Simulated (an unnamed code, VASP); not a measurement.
K in VASP and in the unnamed code

Contents of POSCAR:

```
K
1.0
    4.0949175155      0.0000000000      0.0000000000
    0.0000000000      4.0949175155      0.0000000000
    0.0000000000      0.0000000000      4.5259614645
K
1
Direct
    0.0000000000      0.0000000000      0.0000000000
```

The input INCAR.step1:

```
SYSTEM = K
  PREC = Accurate
  ENCUT = 520
  ISMEAR = 0
  SIGMA = 0.15
  LREAL = .FALSE.
  LASPH = .TRUE.
  NELM = 60
  NBANDS = 10
  GGA = PE
  ALGO = Normal
  EDIFF = 1E-4
  LWAVE = .TRUE.
  LCHARG = .FALSE.
```

File INCAR.step2:

```
SYSTEM = K
  PREC = Accurate
  ENCUT = 520
  EDIFF = 1E-6
  ISMEAR = 0
  SIGMA = 0.15
  LREAL = .FALSE.
  LASPH = .TRUE.
  NELM = 60
  ALGO = Normal
  ISIF = 2
  LWAVE = .FALSE.
  LCHARG = .FALSE.
  METAGGA = R2SCAN
  LMIXTAU = .TRUE.
  NBANDS = 10
  ISTART = 1
```

KPOINTS

```
regular mesh
0
G
  12 12 12
  0 0 0
```

Input for the unnamed code:

```yaml
crystal:
  lattice:
    - [4.0949175155, 0.0, 0.0]
    - [0.0, 4.0949175155, 0.0]
    - [0.0, 0.0, 4.5259614645]
  atoms:
    - { symbol: K, position: [0.0, 0.0, 0.0] }
basis:
  ecutwfc: 500
kpoints:
  mp_grid: { grid: [12, 12, 12] }
hamiltonian:
  xc: r2scan
scf:
  occupations: { method: gaussian, width: 0.15 }
output:
  forces: true
  stress: true
  eigenvalues: true
```

Change from the starting cell: strain -0.050 along x and y, +0.050 along z, atoms carried along.

Alike in both runs: task single point; functional r2SCAN; k mesh 12 × 12 × 12; occupations gaussian, width 0.15 eV; no spin polarisation.

|  | VASP | unnamed code |
| --- | --- | --- |
| version | VASP 6.6.1 | unnamed code |
| potentials or method | VASP PAW PBE potentials, release 64 (K_sv) | scalar-relativistic, plane waves, PAW |
| plane-wave cutoff (eV) | 520 | 500 |
| valence electrons in the cell | 9 | 9 |

```tsv
	VASP	unnamed code	unnamed code less VASP
gap on the k mesh at the Fermi level (eV)	none	none	-
pressure (GPa)	0.2	0.2	+0.02
traceless stress, the component that is largest in VASP (GPa)	-0.71	-0.71	+0.003
```

VASP's potentials were made for PBE, not for r2SCAN. A gap of «none» marks a metal or a gap that the smearing closes. With one functional, cell and mesh, what is left measures potentials, basis and numerics.
